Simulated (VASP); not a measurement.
A run of VASP 6.6.1 is set up as follows.

Contents of POSCAR:

```
Cr
1.0
    2.4559129894      0.0000000000      0.0000000000
   -1.2279564947      2.1268830384      0.0000000000
    0.0000000000      0.0000000000      4.4731404350
Cr
2
Direct
    0.3333333333      0.6666666667      0.2500000000
    0.6666666667      0.3333333333      0.7500000000
```

File INCAR.step1:

```
ALGO = Normal ; EDIFF = 1E-4
ENCUT = 600 ; GGA = PE
ISMEAR = 0 ; LASPH = True
LCHARG = False ; LREAL = False
LWAVE = True ; NELM = 80
PREC = Accurate ; SIGMA = 0.1
```

File INCAR.step2:

```
ALGO = Normal ; EDIFF = 1E-6
EDIFFG = -0.01 ; ENCUT = 600
IBRION = 2 ; ISIF = 3
ISMEAR = 0 ; ISTART = 1
LASPH = True ; LCHARG = False
LMIXTAU = True ; LREAL = False
LWAVE = False ; METAGGA = R2SCAN
NELM = 80 ; NSW = 80
PREC = Accurate ; SIGMA = 0.1
```

Contents of KPOINTS:

```
k-points
0
Gamma
  18 18 10
```

Potentials or basis: VASP PAW PBE potentials, release 64 (Cr_pv).

Launch:

```sh
$ cat potpaw_PBE.64/Cr_pv/POTCAR > POTCAR
$ cp INCAR.step1 INCAR
$ mpirun -np 1 vasp_std > vasp.out
$ cp INCAR.step2 INCAR
$ mpirun -np 1 vasp_std > vasp.out
```

What does it give for the relaxed volume?

11.71 Å³/atom.

What does it give for the relaxed cell?

a = 2.458 Å, b = 2.458 Å, c = 4.476 Å, α = 90.00°, β = 90.00°, γ = 120.00°.

Estimate the space group after relaxing (to 0.1 Å).

P6_3/mmc (No. 194).

Final structure:
```yaml
crystal:
  lattice:
    - [2.45778, 0.00000, 0.00000]
    - [-1.22889, 2.12850, 0.00000]
    - [0.00000, 0.00000, 4.47601]
  atoms:
    - { symbol: Cr, position: [0.33333, 0.66667, 0.25000] }
    - { symbol: Cr, position: [0.66667, 0.33333, 0.75000] }
```

Caveat: the PAW data sets were made with another functional, which shifts forces and pressure a little; the run has no spin polarisation. Spin polarisation is off, so any magnetic state and its effect on volume and gap are missing.

Run time: the r2SCAN cell relaxation behind this (2 atoms in its input) took 8.6 min on one MPI rank of AMD EPYC 9R45 (Zen 5). The host was shared, so the time is rough.
